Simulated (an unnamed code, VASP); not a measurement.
## YbFe3 in VASP and in the unnamed code

File INCAR:

```
SYSTEM = YbFe3
PREC = Accurate ; ENCUT = 520
EDIFF = 1E-6 ; ISMEAR = 0
SIGMA = 0.05 ; LREAL = .False.
LASPH = .True. ; NELM = 150
ALGO = Normal ; ISIF = 2
LWAVE = .False. ; LCHARG = .False.
ISPIN = 2 ; MAGMOM = 0 2.79 2.79 2.79
LORBIT = 11 ; LMAXMIX = 6
GGA = PE ; NBANDS = 36
```

The input KPOINTS:

```
Automatic mesh
0
Gamma
  8 8 8
  0 0 0
```

Contents of POSCAR:

```
YbFe3
1.0
    4.0415877287      0.0000000000      0.0000000000
    0.0000000000      4.0415877287      0.0000000000
    0.0000000000      0.0000000000      4.0415877287
Yb Fe
1 3
Direct
    0.0000000000      0.0000000000      0.0000000000
    0.0000000000      0.5000000000      0.5000000000
    0.5000000000      0.5000000000      0.0000000000
    0.5000000000      0.0000000000      0.5000000000
```

Input for the unnamed code:

```yaml
crystal:
  lattice:
    - [4.0415877287, 0.0, 0.0]
    - [0.0, 4.0415877287, 0.0]
    - [0.0, 0.0, 4.0415877287]
  atoms:
    - { symbol: Yb, position: [0.0, 0.0, 0.0] }
    - { symbol: Fe, position: [0.0, 0.5, 0.5], spin: 2.79 }
    - { symbol: Fe, position: [0.5, 0.5, 0.0], spin: 2.79 }
    - { symbol: Fe, position: [0.5, 0.0, 0.5], spin: 2.79 }
basis:
  ecutwfc: 420
  ecutrho_ratio: 4
kpoints:
  mp_grid: { grid: [8, 8, 8] }
hamiltonian:
  xc: pbe
scf:
  occupations: { method: gaussian, width: 0.05 }
output:
  forces: true
  stress: true
  eigenvalues: true
  populations: true
magnetization:
  spin_polarized: true
```

Alike in both runs: task single point; functional PBE; k mesh 8 × 8 × 8; occupations gaussian, width 0.05 eV; collinear spin.

|  | VASP | unnamed code |
| --- | --- | --- |
| version | VASP 6.6.1 | unnamed code |
| potentials or method | VASP PAW PBE potentials, release 64 (Yb, Fe) | scalar-relativistic, plane waves, PAW |
| plane-wave cutoff (eV) | 520 | 420 |
| valence electrons in the cell | 48 | 72 |

```csv
,VASP,unnamed code,unnamed code less VASP
gap on the k mesh at the Fermi level (eV),none,none,-
pressure (GPa),-7.8,-7.9,-0.14
net moment per atom (μB),1.91,1.92,+0.012
size of the moment on the site where the two differ most (μB),0.23,0.31,+0.077
```

Site moments also hang on the region over which each program counts them. A gap of «none» marks a metal or a gap that the smearing closes. VASP's potentials hold 48 valence electrons a cell and the unnamed code's 72, so a difference there can come from the potentials and not from the codes.

Neither program's run includes spin-orbit coupling.

Time and hardware:

- unnamed code: 29 s of wall time on 2 threads of an Arm Neoverse V2, started by `dft run input.yaml --threads 2 --pin off --max-ram 2662MiB --backend cpu --events-out ev --progress --plain --runs-dir out`.

Each time is that of a single run on a host shared with other jobs, which can slow it. A time includes anything else that the run computed. The unnamed code was a development build. These times show the scale of the cost.
